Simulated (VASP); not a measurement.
# CaNiN2 (Pmmn) in VASP: a series of runs, part 2 of 2

VASP 6.6.1. The steps go on from the part before.

**4. Single point, PBE**

INCAR

```
SYSTEM = CaNiN2
  ALGO = Normal
  EDIFF = 1E-6
  ENCUT = 520
  GGA = PE
  ISIF = 2
  ISMEAR = -1
  LASPH = .TRUE.
  LCHARG = .FALSE.
  LREAL = .FALSE.
  LWAVE = .FALSE.
  NBANDS = 40
  NELM = 100
  PREC = Accurate
  SIGMA = 0.0869
```

KPOINTS

```
k-points
0
G
  5 5 3
  0 0 0
```

POSCAR

```
CaNiN2
1.0
    3.8136340000      0.0000000000      0.0000000000
    0.0000000000      3.5003280100      0.0000000000
    0.0000000000      0.0000000000      7.3066967500
Ca Ni N
2 2 4
Direct
    0.2500000000      0.7500000000      0.8490000000
    0.7500000000      0.2500000000      0.1510000000
    0.2500000000      0.7500000000      0.4140000000
    0.7500000000      0.2500000000      0.5860000000
    0.2500000000      0.2500000000      0.5255000000
    0.7500000000      0.7500000000      0.4745000000
    0.2500000000      0.7500000000      0.1632000000
    0.7500000000      0.2500000000      0.8368000000
```

Potentials or basis: VASP PAW PBE potentials, release 64 (Ca_sv, Ni, N).

Run with:

```
cat potpaw_PBE.64/Ca_sv/POTCAR potpaw_PBE.64/Ni/POTCAR potpaw_PBE.64/N/POTCAR > POTCAR
mpirun -np 1 vasp_std > vasp.out
```

OUTCAR:

```text
SYSTEM = CaNiN2
   EDIFF = 1E-6
   ENCUT = 520
   GGA = PE
   ISIF = 2
   ISMEAR = -1
   LASPH = .TRUE.
   LREAL = .FALSE.
   NELM = 100
   PREC = Accurate

 ion  position               nearest neighbor table
   1  0.250  0.750  0.849-   7 2.30
   2  0.750  0.250  0.151-   8 2.30
   3  0.250  0.750  0.414-   7 1.83   5 1.93   5 1.93   6 1.96   6 1.96   4 2.88   4 2.88   4 2.88
                             4 2.88
   4  0.750  0.250  0.586-   8 1.83   6 1.93   6 1.93   5 1.96   5 1.96   3 2.88   3 2.88   3 2.88
                             3 2.88
   5  0.250  0.250  0.526-   3 1.93   3 1.93   4 1.96   4 1.96
   6  0.750  0.750  0.474-   4 1.93   4 1.93   3 1.96   3 1.96
   7  0.250  0.750  0.163-   3 1.83   1 2.30
   8  0.750  0.250  0.837-   4 1.83   2 2.30

  LATTYP: Found a simple orthorhombic cell.
 ALAT       =     3.5003280100
 B/A-ratio  =     1.0895076087
 C/A-ratio  =     2.0874320147

  Lattice vectors:

 A1 = (   0.0000000000,  -3.5003280100,   0.0000000000)
 A2 = (   3.8136340000,   0.0000000000,   0.0000000000)
 A3 = (   0.0000000000,   0.0000000000,   7.3066967500)

Analysis of symmetry for initial positions (statically):
=====================================================================
 Subroutine PRICEL returns:
 Original cell was already a primitive cell.

 Routine SETGRP: Setting up the symmetry group for a
 simple orthorhombic supercell.

 Subroutine GETGRP returns: Found  8 space group operations
 (whereof  2 operations were pure point group operations)
 out of a pool of  8 trial point group operations.

The static configuration has the point symmetry S_2 .
 The point group associated with its full space group is D_2h.

Analysis of symmetry for dynamics (positions and initial velocities):
=====================================================================
 Subroutine PRICEL returns:
 Original cell was already a primitive cell.

 Routine SETGRP: Setting up the symmetry group for a
 simple orthorhombic supercell.

 Subroutine GETGRP returns: Found  8 space group operations
 (whereof  2 operations were pure point group operations)
 out of a pool of  8 trial point group operations.

The dynamic configuration has the point symmetry S_2 .
 The point group associated with its full space group is D_2h.

 Subroutine INISYM returns: Found  8 space group operations
 (whereof  2 operations are pure point group operations),
 and found     1 'primitive' translations

----------------------------------------------------------------------------------------

                                     Primitive cell

  volume of cell :      97.5369

  direct lattice vectors                    reciprocal lattice vectors
     3.813634000  0.000000000  0.000000000     0.262217087  0.000000000  0.000000000
     0.000000000  3.500328010  0.000000000     0.000000000  0.285687512  0.000000000
     0.000000000  0.000000000  7.306696750     0.000000000  0.000000000  0.136860750

  length of vectors
     3.813634000  3.500328010  7.306696750     0.262217087  0.285687512  0.136860750

  position of ions in fractional coordinates (direct lattice)
     0.250000000  0.750000000  0.849000000
     0.750000000  0.250000000  0.151000000
     0.250000000  0.750000000  0.414000000
     0.750000000  0.250000000  0.586000000
     0.250000000  0.250000000  0.525500000
[... 47 lines left out ...]
  0.200000  0.200000  0.000000      4.000000
  0.400000  0.200000  0.000000      4.000000
[... 10 lines left out ...]
  0.200000  0.400000  0.333333      8.000000
  0.400000  0.400000  0.333333      8.000000
   k-points           NKPTS =     18   k-points in BZ     NKDIM =     18   number of bands    NBANDS=     40
   number of dos      NEDOS =    301   number of ions     NIONS =      8
   total plane-waves  NPLWV =  42336
   dimension x,y,z NGX =    28 NGY =   28 NGZ =   54
   dimension x,y,z NGXF=    56 NGYF=   56 NGZF=  108
   ions per type =               2   2   4
   NGX,Y,Z   is equivalent  to a cutoff of  12.21, 13.30, 12.29 a.u.
   NGXF,Y,Z  is equivalent  to a cutoff of  24.41, 26.60, 24.57 a.u.
 SYSTEM =  CaNiN2
   PREC   = accura    normal or accurate (medium, high low for compatibility)
   ISTART =      0    job   : 0-new  1-cont  2-samecut
   ICHARG =      2    charge: 1-file 2-atom 10-const
   ISPIN  =      1    spin polarized calculation?
   LNONCOLLINEAR =      F non collinear calculations
   LSORBIT =      F    spin-orbit coupling
   LASPH  =      T    aspherical Exc in radial PAW
   ENCUT  =  520.0 eV  38.22 Ry    6.18 a.u.   7.09  6.51 13.59*2*pi/ulx,y,z
   NELM   =    100;   NELMIN=  2; NELMDL= -5     # of ELM steps
   EDIFF  = 0.1E-05   stopping-criterion for ELM
   LREAL  =      F    real-space projection
   EDIFFG = 0.1E-04   stopping-criterion for IOM
   NSW    =      0    number of steps for IOM
   IBRION =     -1    ionic relax: 0-MD 1-quasi-New 2-CG
   NFREE  =      0    steps in history (QN), initial steepest desc. (CG)
   ISIF   =      2    stress and relaxation
   ISYM   =      2    0-nonsym 1-usesym 2-fastsym
   POTIM  = 0.5000    time-step for ionic-motion
   TEBEG  =    0.0;   TEEND  =   0.0 temperature during run
   PSTRESS=    0.0 pullay stress
   NELECT =      60.0000    total number of electrons
   NUPDOWN=      -1.0000    fix difference up-down
   EMIN   =  10.00;   EMAX   =-10.00  energy-range for DOS
   EFERMI =   0.00;   METHOD = LEGACY
   ISMEAR =    -1;   SIGMA  =   0.09  broadening in eV -4-tet -1-fermi 0-gaus
   EFERMI_NEDOS =   21; number of points for ismear=-14 and -15
   IALGO  =     38    algorithm
   IMIX   =      4    mixing-type and parameters
     AMIX     =   0.40;   BMIX     =  1.00
     AMIX_MAG =   1.60;   BMIX_MAG =  1.00
  volume/ion in A,a.u.               =      12.19        82.28
  Fermi-wavevector in a.u.,A,eV,Ry     =   1.392309  2.631083 26.375226  1.938524
  Thomas-Fermi vector in A             =   2.516064
   LORBIT       =      0    0 simple, 1 ext, 2 COOP (PROOUT), +10 PAW based schemes
   GGA     = PE    functional components
   LHFCALC =     F    Hartree Fock is set to
   AEXX    =    0.0000 exact exchange contribution
   IVDW    =     0    specifies the selected vdW correction
   LEPSILON=     F    determine dielectric tensor
   LRPA    =     F    only Hartree local field effects (RPA)
 non-spin polarized calculation
  energy-cutoff  :      520.00
  volume of cell :       97.54
 maximum number of plane-waves:      2644
   NGX = 15   NGY = 13   NGZ = 27

 number of electron      60.0000013 magnetization

 Free energy of the ion-electron system (eV)
  ---------------------------------------------------
  ext. energy  EPLUGINS =         0.00000000
  ---------------------------------------------------
  free energy    TOTEN  =       -48.54128350 eV

  energy without entropy =      -48.38249702  energy(sigma->0) =      -48.46189026

 E-fermi :   5.1593     XC(G=0): -11.1430

 val. band max:        5.1522446286   @ k =   0.4000   0.2000   0.3333
 cond. band min:       5.1627601150   @ k =   0.0000   0.4000   0.3333
 fundamental gap:      0.0105154864
 Fermi energy:         5.1593331300

 k-point     1 :       0.0000    0.0000    0.0000
  band No.  band energies     occupation
      1     -34.1237      2.00000
      2     -34.0612      2.00000
      3     -15.4213      2.00000
      4     -15.1865      2.00000
      5     -15.1516      2.00000
      6     -15.1040      2.00000
[... 763 lines left out ...]
     39      11.7306      0.00000
     40      11.8092      0.00000

------------------------ aborting loop because EDIFF is reached ----------------------------------------

  FORCE on cell =-STRESS in cart. coord.  units (eV):
  Direction    XX          YY          ZZ          XY          YZ          ZX
  --------------------------------------------------------------------------------------
  -------------------------------------------------------------------------------------
  Total       -2.3708876     -0.2841189      2.6685671      0.0000000      0.0000000      0.0000000
  in kB      -38.9450906     -4.6670435     43.8348856      0.0000000      0.0000000      0.0000000
  external PRESSURE =       0.0742505 kB  Pullay stress =       0.0000000 kB

 VOLUME and BASIS-vectors are now :
 -----------------------------------------------------------------------------
  energy-cutoff  :      520.00
  volume of cell :       97.54
      direct lattice vectors                 reciprocal lattice vectors
     3.813634000  0.000000000  0.000000000     0.262217087  0.000000000  0.000000000
     0.000000000  3.500328010  0.000000000     0.000000000  0.285687512  0.000000000
     0.000000000  0.000000000  7.306696750     0.000000000  0.000000000  0.136860750

 POSITION                                       TOTAL-FORCE (eV/Angst)
 -----------------------------------------------------------------------------------
      0.95341      2.62525      6.20339         0.000000      0.000000     -0.957937
      2.86023      0.87508      1.10331         0.000000      0.000000      0.957937
      0.95341      2.62525      3.02497        -0.000000      0.000000     -0.551346
      2.86023      0.87508      4.28172         0.000000      0.000000      0.551346
      0.95341      0.87508      3.83967         0.000000      0.000000      0.110464
      2.86023      2.62525      3.46703         0.000000      0.000000     -0.110464
      0.95341      2.62525      1.19245         0.000000      0.000000     -0.174266
      2.86023      0.87508      6.11424         0.000000      0.000000      0.174266
 -----------------------------------------------------------------------------------
    total drift:                                0.000000      0.000000      0.000000

  FREE ENERGIE OF THE ION-ELECTRON SYSTEM (eV)
  ---------------------------------------------------
  free  energy   TOTEN  =       -48.5412834989 eV

  energy  without entropy=      -48.3824970162  energy(sigma->0) =      -48.46189026
```

It took 97 s on 1 thread of Intel Xeon Platinum 8488C (Sapphire Rapids), shared host; peak memory 0.23 GiB.

What came out:

* Free energy: -48.5413 eV
* Pressure: 0.0 GPa
* Largest force: 0.958 eV/Å
* Band gap on the k mesh: zero (bands 30 and 31 overlap by 0.91 eV)

Forces in eV/Å, atoms in the order of the input:
```
Ca   0.000  0.000 -0.958
Ca   0.000  0.000  0.958
Ni   0.000  0.000 -0.551
Ni   0.000  0.000  0.551
N    0.000  0.000  0.110
N    0.000  0.000 -0.110
N    0.000  0.000 -0.174
N    0.000  0.000  0.174
```

Caveat: the run has no spin polarisation. With open d or f shells a metallic result of PBE can be an artefact of self-interaction; +U or a hybrid may open a gap.
